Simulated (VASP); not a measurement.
# Fe3Ge (Fm-3m) in VASP: notebook

The runs below take Fe3Ge through single point, with r2SCAN.

Program: VASP 6.6.1. These are calculated values, not measurements. Logs are shortened: lines on timing, memory, paths and dates and some standing lists are left out, and cuts for length are marked.

**1. The cell of the first run**

Symmetry: Fm-3m, No. 225, cubic system. Conventional cell: a = 5.751 Å, b = 5.751 Å, c = 5.751 Å, α = 90.00°, β = 90.00°, γ = 90.00°. Within 3.3 Å of Fe (site symmetry m-3m) lie 8 Fe at 2.49 Å and 6 Ge at 2.88 Å. Fe (site symmetry -43m) has 10 Fe at 2.49 to 2.88 Å and 4 Ge at 2.49 Å within 3.3 Å. Ge (site symmetry m-3m) has 14 Fe at 2.49 to 2.88 Å within 3.3 Å.

**2. Single point, r2SCAN, collinear spin, ferromagnetic start**

File POSCAR:

```
Fe3Ge
1.0
    4.0666920000      0.0000000000      0.0000000000
    2.0333460000      3.5218585814      0.0000000000
    2.0333460000      1.1739528605      3.3204401137
Fe Ge
3 1
Direct
    0.5000000000      0.5000000000      0.5000000000
    0.2500000000      0.2500000000      0.2500000000
    0.7500000000      0.7500000000      0.7500000000
    0.0000000000      0.0000000000      0.0000000000
```

File INCAR.step1:

```
SYSTEM = Fe3Ge
PREC = Accurate ; ENCUT = 660
ISMEAR = -1 ; SIGMA = 0.1
LREAL = .False. ; LASPH = .True.
NELM = 200 ; ISPIN = 2
MAGMOM = 4.5 4.5 4.5 0 ; LMAXMIX = 4
NBANDS = 31 ; GGA = PE
ALGO = Normal ; EDIFF = 1E-5
LWAVE = .True. ; LCHARG = .False.
GGA_COMPAT = .False.
```

File INCAR.step2:

```
SYSTEM = Fe3Ge
PREC = Accurate ; ENCUT = 660
EDIFF = 1E-6 ; ISMEAR = -1
SIGMA = 0.1 ; LREAL = .False.
LASPH = .True. ; NELM = 200
ALGO = Normal ; ISIF = 2
LWAVE = .False. ; LCHARG = .False.
ISPIN = 2 ; MAGMOM = 4.5 4.5 4.5 0
LORBIT = 11 ; LMAXMIX = 4
METAGGA = R2SCAN ; LMIXTAU = .True.
NBANDS = 31 ; ISTART = 1
GGA_COMPAT = .False.
```

File KPOINTS:

```
Automatic mesh
0
Gamma
  6 6 6
  0 0 0
```

Potentials or basis: VASP PAW PBE potentials, release 64 (Fe, Ge_d).

Launch:

```
cat potpaw_PBE.64/Fe/POTCAR potpaw_PBE.64/Ge_d/POTCAR > POTCAR
cp INCAR.step1 INCAR
mpirun -np 1 vasp_std > vasp.out
cp INCAR.step2 INCAR
mpirun -np 1 vasp_std > vasp.out
```

OUTCAR:

```text
SYSTEM = Fe3Ge
   PREC = Accurate
   ENCUT = 660
   EDIFF = 1E-6
   ISMEAR = -1
   LREAL = .False.
   LASPH = .True.
   NELM = 200
   ISIF = 2
   ISPIN = 2
   LORBIT = 11
   METAGGA = R2SCAN
   ISTART = 1

 ion  position               nearest neighbor table
   1  0.500  0.500  0.500-   2 2.49   2 2.49   3 2.49   3 2.49   3 2.49   2 2.49   3 2.49   2 2.49
                             4 2.88   4 2.88   4 2.88   4 2.88   4 2.88   4 2.88
   2  0.250  0.250  0.250-   4 2.49   1 2.49   4 2.49   1 2.49   1 2.49   4 2.49   1 2.49   4 2.49
                             3 2.88   3 2.88   3 2.88   3 2.88   3 2.88   3 2.88
   3  0.750  0.750  0.750-   1 2.49   1 2.49   4 2.49   4 2.49   4 2.49   1 2.49   4 2.49   1 2.49
                             2 2.88   2 2.88   2 2.88   2 2.88   2 2.88   2 2.88
   4  0.000  0.000  0.000-   3 2.49   2 2.49   3 2.49   2 2.49   2 2.49   3 2.49   2 2.49   3 2.49
                             1 2.88   1 2.88   1 2.88   1 2.88   1 2.88   1 2.88

  LATTYP: Found a face centered cubic cell.
 ALAT       =     5.7511709804

  Lattice vectors:

 A1 = (   4.0666920000,   0.0000000000,   0.0000000000)
 A2 = (   2.0333460000,   3.5218585814,   0.0000000000)
 A3 = (   2.0333460000,   1.1739528605,   3.3204401137)

Analysis of symmetry for initial positions (statically):
=====================================================================
 Subroutine PRICEL returns:
 Original cell was already a primitive cell.

 Routine SETGRP: Setting up the symmetry group for a
 face centered cubic supercell.

 Subroutine GETGRP returns: Found 48 space group operations
 (whereof 48 operations were pure point group operations)
 out of a pool of 48 trial point group operations.

The static configuration has the point symmetry O_h .

Analysis of symmetry for dynamics (positions and initial velocities):
=====================================================================
 Subroutine PRICEL returns:
 Original cell was already a primitive cell.

 Routine SETGRP: Setting up the symmetry group for a
 face centered cubic supercell.

 Subroutine GETGRP returns: Found 48 space group operations
 (whereof 48 operations were pure point group operations)
 out of a pool of 48 trial point group operations.

The dynamic configuration has the point symmetry O_h .

Analysis of structural, dynamic, and magnetic symmetry:
=====================================================================
 Subroutine PRICEL returns:
 Original cell was already a primitive cell.

 Routine SETGRP: Setting up the symmetry group for a
 face centered cubic supercell.

 Subroutine GETGRP returns: Found 48 space group operations
 (whereof 48 operations were pure point group operations)
 out of a pool of 48 trial point group operations.

The overall configuration has the point symmetry O_h .

 Subroutine INISYM returns: Found 48 space group operations
 (whereof 48 operations are pure point group operations),
 and found     1 'primitive' translations

----------------------------------------------------------------------------------------

                                     Primitive cell

  volume of cell :      47.5564

  direct lattice vectors                    reciprocal lattice vectors
     4.066692000  0.000000000  0.000000000     0.245900108 -0.141970493 -0.100388299
     2.033346000  3.521858581  0.000000000     0.000000000  0.283940987 -0.100388299
     2.033346000  1.173952861  3.320440114     0.000000000  0.000000000  0.301164896

  length of vectors
     4.066692000  4.066692000  4.066692000     0.301164896  0.301164896  0.301164896

  position of ions in fractional coordinates (direct lattice)
     0.500000000  0.500000000  0.500000000
     0.250000000  0.250000000  0.250000000
     0.750000000  0.750000000  0.750000000
     0.000000000  0.000000000  0.000000000

  ion indices of the primitive-cell ions
   primitive index   ion index
                 1           1
                 2           2
                 3           3
                 4           4

----------------------------------------------------------------------------------------

 KPOINTS: Automatic mesh

Automatic generation of k-mesh.
 Grid dimensions read from file:
 generate k-points for:    6    6    6

 Generating k-lattice:

  Cartesian coordinates                     Fractional coordinates (reciprocal lattice)
     0.040983351 -0.023661749 -0.016731383     0.166666667  0.000000000  0.000000000
     0.000000000  0.047323498 -0.016731383     0.000000000  0.166666667 -0.000000000
     0.000000000  0.000000000  0.050194149     0.000000000  0.000000000  0.166666667

  Length of vectors
     0.050194149  0.050194149  0.050194149

  Shift w.r.t. Gamma in fractional coordinates (k-lattice)
     0.000000000  0.000000000  0.000000000

 Subroutine IBZKPT returns following result:
 ===========================================

 Found     16 irreducible k-points:

 Following reciprocal coordinates:
            Coordinates               Weight
  0.000000  0.000000  0.000000      1.000000
  0.166667 -0.000000  0.000000      8.000000
  0.333333  0.000000 -0.000000      8.000000
  0.500000 -0.000000 -0.000000      4.000000
  0.166667  0.166667 -0.000000      6.000000
  0.333333  0.166667 -0.000000     24.000000
[... 8 lines left out ...]
 -0.333333  0.333333  0.166667     24.000000
 -0.333333  0.500000  0.166667     12.000000
   k-points           NKPTS =     16   k-points in BZ     NKDIM =     16   number of bands    NBANDS=     31
   number of dos      NEDOS =    301   number of ions     NIONS =      4
   total plane-waves  NPLWV =  46656
   dimension x,y,z NGX =    36 NGY =   36 NGZ =   36
   dimension x,y,z NGXF=    72 NGYF=   72 NGZF=   72
   ions per type =               3   1
   NGX,Y,Z   is equivalent  to a cutoff of  14.72, 14.72, 14.72 a.u.
   NGXF,Y,Z  is equivalent  to a cutoff of  29.43, 29.43, 29.43 a.u.
 SYSTEM =  Fe3Ge
   PREC   = accura    normal or accurate (medium, high low for compatibility)
   ISTART =      1    job   : 0-new  1-cont  2-samecut
   ICHARG =      0    charge: 1-file 2-atom 10-const
   ISPIN  =      2    spin polarized calculation?
   LNONCOLLINEAR =      F non collinear calculations
   LSORBIT =      F    spin-orbit coupling
   LASPH  =      T    aspherical Exc in radial PAW
   ENCUT  =  660.0 eV  48.51 Ry    6.96 a.u.   8.52  8.52  8.52*2*pi/ulx,y,z
   NELM   =    200;   NELMIN=  2; NELMDL=  0     # of ELM steps
   EDIFF  = 0.1E-05   stopping-criterion for ELM
   LREAL  =      F    real-space projection
   EDIFFG = 0.1E-04   stopping-criterion for IOM
   NSW    =      0    number of steps for IOM
   IBRION =     -1    ionic relax: 0-MD 1-quasi-New 2-CG
   NFREE  =      0    steps in history (QN), initial steepest desc. (CG)
   ISIF   =      2    stress and relaxation
   ISYM   =      2    0-nonsym 1-usesym 2-fastsym
   POTIM  = 0.5000    time-step for ionic-motion
   TEBEG  =    0.0;   TEEND  =   0.0 temperature during run
   PSTRESS=    0.0 pullay stress
   NELECT =      38.0000    total number of electrons
   NUPDOWN=      -1.0000    fix difference up-down
   EMIN   =  10.00;   EMAX   =-10.00  energy-range for DOS
   EFERMI =   0.00;   METHOD = LEGACY
   ISMEAR =    -1;   SIGMA  =   0.10  broadening in eV -4-tet -1-fermi 0-gaus
   EFERMI_NEDOS =   21; number of points for ismear=-14 and -15
   IALGO  =     38    algorithm
   IMIX   =      4    mixing-type and parameters
     AMIX     =   0.40;   BMIX     =  1.00
     AMIX_MAG =   1.60;   BMIX_MAG =  1.00
  volume/ion in A,a.u.               =      11.89        80.23
  Fermi-wavevector in a.u.,A,eV,Ry     =   1.519147  2.870771 31.399621  2.307807
  Thomas-Fermi vector in A             =   2.628172
   LORBIT       =     11    0 simple, 1 ext, 2 COOP (PROOUT), +10 PAW based schemes
   METAGGA = R2SCAN    functional components
   LHFCALC =     F    Hartree Fock is set to
   AEXX    =    0.0000 exact exchange contribution
   IVDW    =     0    specifies the selected vdW correction
   LEPSILON=     F    determine dielectric tensor
   LRPA    =     F    only Hartree local field effects (RPA)
 spin polarized calculation
  energy-cutoff  :      660.00
  volume of cell :       47.56
 maximum number of plane-waves:      1853
 NGX is ok and might be reduce to    36

 number of electron      37.9999997 magnetization       7.2363355

 Free energy of the ion-electron system (eV)
  ---------------------------------------------------
  ext. energy  EPLUGINS =         0.00000000
  ---------------------------------------------------
  free energy    TOTEN  =       -57.11229421 eV

  energy without entropy =      -57.00616835  energy(sigma->0) =      -57.05923128

 E-fermi :   7.4988     XC(G=0): -14.3336

 val. band max:        7.4530736387   @ k =   0.3333   0.3333   0.0000
 cond. band min:       7.5070144163   @ k =   0.3333   0.0000  -0.0000
 fundamental gap:      0.0539407776
 Fermi energy:         7.4988484571

 spin component 1

 k-point     1 :       0.0000    0.0000    0.0000
  band No.  band energies     occupation
      1     -17.9330      1.00000
      2     -17.9330      1.00000
      3     -17.9330      1.00000
      4     -17.8993      1.00000
      5     -17.8993      1.00000
      6      -5.0305      1.00000
[... 23 lines left out ...]
     30      15.8439      0.00000
     31      15.8439      0.00000

 k-point     2 :       0.1667   -0.0000    0.0000
  band No.  band energies     occupation
      1     -17.9333      1.00000
      2     -17.9324      1.00000
      3     -17.9324      1.00000
      4     -17.8987      1.00000
      5     -17.8987      1.00000
      6      -4.6738      1.00000
[... 468 lines left out ...]
 k-point    16 :      -0.3333    0.5000    0.1667
  band No.  band energies     occupation
      1     -17.9360      1.00000
      2     -17.9306      1.00000
      3     -17.9279      1.00000
      4     -17.8999      1.00000
      5     -17.8946      1.00000
      6      -2.5396      1.00000
[... 23 lines left out ...]
     30      20.4497      0.00000
     31      21.3181      0.00000
 Fermi energy:         7.4988484571

 spin component 2

 k-point     1 :       0.0000    0.0000    0.0000
  band No.  band energies     occupation
      1     -17.9363      1.00000
      2     -17.9363      1.00000
      3     -17.9363      1.00000
      4     -17.9198      1.00000
      5     -17.9198      1.00000
      6      -5.3351      1.00000
[... 23 lines left out ...]
     30      16.5809      0.00000
     31      16.5809      0.00000

 k-point     2 :       0.1667   -0.0000    0.0000
  band No.  band energies     occupation
      1     -17.9366      1.00000
      2     -17.9356      1.00000
      3     -17.9356      1.00000
      4     -17.9192      1.00000
      5     -17.9192      1.00000
      6      -4.9652      1.00000
[... 468 lines left out ...]
 k-point    16 :      -0.3333    0.5000    0.1667
  band No.  band energies     occupation
      1     -17.9393      1.00000
      2     -17.9333      1.00000
      3     -17.9302      1.00000
      4     -17.9211      1.00000
      5     -17.9149      1.00000
      6      -2.5265      1.00000
[... 23 lines left out ...]
     30      20.9929      0.00000
     31      21.9628      0.00000

------------------------ aborting loop because EDIFF is reached ----------------------------------------

  FORCE on cell =-STRESS in cart. coord.  units (eV):
  Direction    XX          YY          ZZ          XY          YZ          ZX
  --------------------------------------------------------------------------------------
  -------------------------------------------------------------------------------------
  Total        0.1777047      0.1777047      0.1777047     -0.0000000      0.0000000      0.0000000
  in kB        5.9868823      5.9868823      5.9868823     -0.0000000      0.0000000      0.0000000
  external PRESSURE =       5.9868823 kB  Pullay stress =       0.0000000 kB

 VOLUME and BASIS-vectors are now :
 -----------------------------------------------------------------------------
  energy-cutoff  :      660.00
  volume of cell :       47.56
      direct lattice vectors                 reciprocal lattice vectors
     4.066692000  0.000000000  0.000000000     0.245900108 -0.141970493 -0.100388299
     2.033346000  3.521858581  0.000000000     0.000000000  0.283940987 -0.100388299
     2.033346000  1.173952861  3.320440114     0.000000000  0.000000000  0.301164896

 POSITION                                       TOTAL-FORCE (eV/Angst)
 -----------------------------------------------------------------------------------
      4.06669      2.34791      1.66022        -0.000000     -0.000000     -0.000000
      2.03335      1.17395      0.83011        -0.000000     -0.000000      0.000000
      6.10004      3.52186      2.49033         0.000000      0.000000     -0.000000
      0.00000      0.00000      0.00000        -0.000000     -0.000000     -0.000000
 -----------------------------------------------------------------------------------
    total drift:                                0.000000     -0.000000      0.000000

  FREE ENERGIE OF THE ION-ELECTRON SYSTEM (eV)
  ---------------------------------------------------
  free  energy   TOTEN  =       -57.1122942113 eV

  energy  without entropy=      -57.0061683500  energy(sigma->0) =      -57.05923128

 total charge

# of ion       s       p       d       tot
------------------------------------------
    1        0.452   0.528   6.253   7.232
    2        0.425   0.551   6.329   7.304
    3        0.425   0.551   6.329   7.304
    4        1.044   1.342  10.125  12.512
--------------------------------------------------
tot          2.345   2.971  29.036  34.353

 magnetization (x)

# of ion       s       p       d       tot
------------------------------------------
    1       -0.014  -0.045   2.732   2.674
    2        0.009  -0.033   2.420   2.395
    3        0.009  -0.033   2.420   2.395
    4        0.008  -0.080  -0.019  -0.091
--------------------------------------------------
tot          0.011  -0.191   7.553   7.372
```

It took 8.9 min on 1 thread of Intel Xeon 8259CL, shared host; peak memory 0.29 GiB.

Results:

```
Free energy                                           : -57.1123 eV
Pressure                                              : 0.6 GPa
Net moment                                            : 7.24 μB per cell
Site moments                                          : Fe +2.67, +2.40 (each value once); Ge -0.09 μB
Valence electrons inside the program's atomic spheres : Fe 7.23, 7.30 (each value once); Ge 12.51
```

Caveat: the PAW data sets were made with another functional, which shifts forces and pressure a little.

**3. Single point, r2SCAN, collinear spin, ferromagnetic start**

POSCAR is that of step 2.

File INCAR.step1:

```
PREC     = Accurate       # precision mode
ENCUT    = 660            # plane-wave cutoff, eV
ISMEAR   = -1             # smearing method
SIGMA    = 0.1            # smearing width, eV
LREAL    = False          # projectors in reciprocal space
LASPH    = True           # aspherical terms in the spheres
NELM     = 200            # most SCF steps
ISPIN    = 2              # spin polarisation
MAGMOM   = 4.5 4.5 4.5 0  # initial moments
LMAXMIX  = 4              # l up to which the mixer works
NBANDS   = 31             # bands
GGA      = PE             # functional
ALGO     = Normal         # electronic algorithm
EDIFF    = 1E-5           # SCF threshold, eV
LWAVE    = True           # write WAVECAR
LCHARG   = False          # write CHGCAR
GGA_COMPAT= False
```

File INCAR.step2:

```
PREC     = Accurate       # precision mode
ENCUT    = 660            # plane-wave cutoff, eV
EDIFF    = 1E-6           # SCF threshold, eV
ISMEAR   = -1             # smearing method
SIGMA    = 0.1            # smearing width, eV
LREAL    = False          # projectors in reciprocal space
LASPH    = True           # aspherical terms in the spheres
NELM     = 200            # most SCF steps
ALGO     = Normal         # electronic algorithm
ISIF     = 2              # what is computed and relaxed
LWAVE    = False          # write WAVECAR
LCHARG   = False          # write CHGCAR
ISPIN    = 2              # spin polarisation
MAGMOM   = 4.5 4.5 4.5 0  # initial moments
LORBIT   = 11             # projections on sites
LMAXMIX  = 4              # l up to which the mixer works
METAGGA  = R2SCAN         # meta-GGA
LMIXTAU  = True         
NBANDS   = 31             # bands
ISTART   = 1            
GGA_COMPAT= False
```

File KPOINTS:

```
regular mesh
0
Gamma
  6 6 6
```

Potentials or basis: VASP PAW PBE potentials, release 64 (Fe, Ge_d).

Launch:

```
cat potpaw_PBE.64/Fe/POTCAR potpaw_PBE.64/Ge_d/POTCAR > POTCAR
cp INCAR.step1 INCAR
mpirun -np 1 vasp_std > vasp.out
cp INCAR.step2 INCAR
mpirun -np 1 vasp_std > vasp.out
```

It took 8.9 min on 1 thread of Intel Xeon 8259CL, shared host; peak memory 0.29 GiB.

Results (log left out):

- Free energy: -57.1123 eV
- Pressure: 0.6 GPa
- Net moment: 7.24 μB per cell
- Site moments: Fe +2.67, +2.40 (each value once); Ge -0.09 μB
- Valence electrons inside the program's atomic spheres: Fe 7.23, 7.30 (each value once); Ge 12.51

Levels at points of the mesh, in eV from the Fermi level:
Spin up:
| k point | band 20 | band 21 | band 22 | band 23 | band 24 | band 25 |
| --- | --- | --- | --- | --- | --- | --- |
| (0.00, 0.00, 0.00) | -1.75 | -1.75 | 2.27 | 3.43 | 3.43 | 3.43 |
| (0.50, 0.00, 0.00) | -1.78 | -1.78 | -1.34 | 2.76 | 2.76 | 3.00 |
| (0.50, 0.50, 0.00) | -1.99 | -1.79 | -1.38 | -1.38 | -1.18 | 2.73 |
Spin down:
```tsv
k point	band 13	band 14	band 15	band 16	band 17	band 18
(0.00, 0.00, 0.00)	-1.49	-1.49	1.11	1.11	1.11	2.10
(0.50, 0.00, 0.00)	-1.28	-1.28	-0.44	0.05	0.05	1.54
(0.50, 0.50, 0.00)	-1.36	-0.94	-0.16	-0.16	0.98	0.98
```

Caveat: the PAW data sets were made with another functional, which shifts forces and pressure a little.
